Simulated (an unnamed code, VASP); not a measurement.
# One calculation of TeAs2, two programs

Contents of INCAR:

```
ALGO = Normal ; EDIFF = 1E-6
ENCUT = 520 ; GGA = PS
ISIF = 2 ; ISMEAR = 0
LASPH = True ; LCHARG = True
LELF = True ; LREAL = False
LVHAR = True ; LWAVE = False
NBANDS = 25 ; NELM = 80
PREC = Accurate ; SIGMA = 0.1
```

KPOINTS

```
k-points
0
Gamma
  4 4 4
```

The input POSCAR:

```
TeAs2
1.0
   -3.5564540000      3.5564540000      2.9405160000
    3.5564540000     -3.5564540000      2.9405160000
    3.5564540000      3.5564540000     -2.9405160000
Te As
2 4
Direct
    0.7500000000      0.2500000000      0.5000000000
    0.0000000000      0.0000000000      0.0000000000
    0.3750000000      0.6250000000      0.2500000000
    0.3750000000      0.1250000000      0.7500000000
    0.3750000000      0.6250000000      0.7500000000
    0.8750000000      0.6250000000      0.2500000000
```

Input for the unnamed code:

```yaml
crystal:
  lattice:
    - [-3.556454, 3.556454, 2.940516]
    - [3.556454, -3.556454, 2.940516]
    - [3.556454, 3.556454, -2.940516]
  atoms:
    - { symbol: Te, position: [0.75, 0.25, 0.5] }
    - { symbol: Te, position: [0.0, 0.0, 0.0] }
    - { symbol: As, position: [0.375, 0.625, 0.25] }
    - { symbol: As, position: [0.375, 0.125, 0.75] }
    - { symbol: As, position: [0.375, 0.625, 0.75] }
    - { symbol: As, position: [0.875, 0.625, 0.25] }
basis:
  ecutwfc: 420
kpoints:
  mp_grid: { grid: [4, 4, 4] }
hamiltonian:
  xc: pbesol
scf:
  occupations: { method: gaussian, width: 0.1 }
output:
  forces: true
  stress: true
  eigenvalues: true
```

Alike in both runs: task single point; functional PBEsol; k mesh 4 × 4 × 4; occupations gaussian, width 0.1 eV; no spin polarisation.

|  | VASP | unnamed code |
| --- | --- | --- |
| version | VASP 6.6.1 | unnamed code |
| potentials or method | VASP PAW PBE potentials, release 64 (Te, As) | scalar-relativistic, plane waves, PAW |
| plane-wave cutoff (eV) | 520 | 420 |
| valence electrons in the cell | 32 | 92 |

|  | VASP | unnamed code | unnamed code less VASP |
| --- | --- | --- | --- |
| gap on the k mesh at the Fermi level (eV) | none | none | - |
| pressure (GPa) | -4.4 | -4.5 | -0.10 |
| traceless stress, the component that is largest in VASP (GPa) | -0.76 | -0.81 | -0.046 |

VASP's potentials were made for PBE, not for PBEsol. A gap of «none» marks a metal or a gap that the smearing closes. VASP's potentials hold 32 valence electrons a cell and the unnamed code's 92, so a difference there can come from the potentials and not from the codes.

Neither program's run includes spin-orbit coupling.

How long it took:

|  | unnamed code | VASP |
| --- | --- | --- |
| wall time | 2 s | not given |
| run on | 1 thread | 1 core |
| processor | AMD EPYC 9R45 (Zen 5) | Intel Xeon 8259CL |
| launch command | `dft run input.yaml --threads 1 --pin off --max-ram 2560MiB --backend cpu --events-out ev --progress --plain --runs-dir out` | `mpirun -np 1 vasp_std > vasp.out` |

Each run was timed once on a shared host, so it is rough. A time includes anything else that the run computed. The unnamed code was a development build. These times show the scale of the cost.
